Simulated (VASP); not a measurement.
Input of a VASP 6.6.1 run:

INCAR

```
ALGO     = Normal         # electronic algorithm
EDIFF    = 1E-6           # SCF threshold, eV
ENCUT    = 500            # plane-wave cutoff, eV
GGA      = PE             # functional
GGA_COMPAT= False        
ISIF     = 2              # what is computed and relaxed
ISMEAR   = -1             # smearing method
LASPH    = True           # aspherical terms in the spheres
LCHARG   = True           # write CHGCAR
LELF     = True           # ELF
LREAL    = False          # projectors in reciprocal space
LVHAR    = True         
LWAVE    = False          # write WAVECAR
NBANDS   = 19             # bands
NELM     = 120            # most SCF steps
PREC     = Accurate       # precision mode
SIGMA    = 0.1            # smearing width, eV
```

File KPOINTS:

```
k-points
0
Gamma
  14 14 7
```

POSCAR

```
Zn
1.0
    2.6520799970      0.0000000000      0.0000000000
   -1.3260399985      2.2967686521      0.0000000000
    0.0000000000      0.0000000000      4.9326701367
Zn
2
Direct
    0.3333333333      0.6666666667      0.2500000000
    0.6666666667      0.3333333333      0.7500000000
```

Potentials or basis: VASP PAW PBE potentials, release 64 (Zn).

The run is started by

```console
$ cat potpaw_PBE.64/Zn/POTCAR > POTCAR
$ mpirun -np 1 vasp_std > vasp.out
```

**Question.** Estimate the band gap on the k mesh.

**Answer.** Zero (bands 12 and 13 overlap by 4.48 eV).

**Question.** Estimate the pressure.

**Answer.** 1.0 GPa.

Stress tensor (GPa, compression positive):
```
1.43 0.00 0.00
0.00 1.43 0.00
0.00 0.00 0.27
```

The PBE single point behind this (2 atoms in its input) needed 31 s (wall time) on one MPI rank of Intel Xeon 8481C. The host was shared, so the time is rough.
